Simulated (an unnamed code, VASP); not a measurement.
One calculation of Ga2O3, two programs

```
CELL_PARAMETERS angstrom
6.38312 -1.58030 0.01149
6.38312 1.58030 0.01149
-1.43779 0.00000 5.70769
ATOMIC_POSITIONS crystal
Ga 0.08991 0.08991 0.79472
Ga 0.91009 0.91009 0.20528
Ga 0.65850 0.65850 0.31420
Ga 0.34150 0.34150 0.68580
O 0.16349 0.16349 0.10921
O 0.83651 0.83651 0.89079
O 0.17370 0.17370 0.56436
O 0.82630 0.82630 0.43564
O 0.49602 0.49602 0.25668
O 0.50398 0.50398 0.74332
```

Change from the starting cell: strain +0.025 along x and y, +0.000 along z, atoms carried along.

Alike in both runs: task single point; functional PBE; k mesh 10 × 10 × 6; occupations gaussian, width 0.05 eV; no spin polarisation.

|  | VASP | unnamed code |
| --- | --- | --- |
| version | VASP 6.6.1 | unnamed code |
| potentials or method | VASP PAW PBE potentials, release 64 (Ga_d, O) | scalar-relativistic, plane waves, PAW |
| plane-wave cutoff (eV) | 600 | 420 |
| valence electrons in the cell | 88 | 88 |

The unnamed code gave:

| Item | Value |
| --- | --- |
| gap on the k mesh at the Fermi level (eV) | 1.47 |
| least direct gap on the mesh (eV) | 1.47 |
| pressure (GPa) | -7.9 |
| traceless stress, the component that is largest in VASP (GPa) | 4.56 |
| rms of the force components (eV/Å) | 0.163 |

Q: Estimate VASP's values.

A: gap on the k mesh at the Fermi level (eV): 1.46; least direct gap on the mesh (eV): 1.46; pressure (GPa): -7.6; traceless stress, the component that is largest in VASP (GPa): 4.51; rms of the force components (eV/Å): 0.158.

Atom by atom the forces differ by 0.007 eV/Å (rms over components). With one functional, cell and mesh, what is left measures potentials, basis and numerics.

Run times:

- unnamed code: 17 s of wall time on 2 threads of an Intel Xeon Platinum 8488C (Sapphire Rapids), started by `dft run input.yaml --threads 2 --pin off --max-ram 5120MiB --backend cpu --events-out ev --progress --plain --runs-dir out`.

Each run was timed once on a shared host, so it is rough. A run may also have computed things that aren't shown. The unnamed code was a development build.
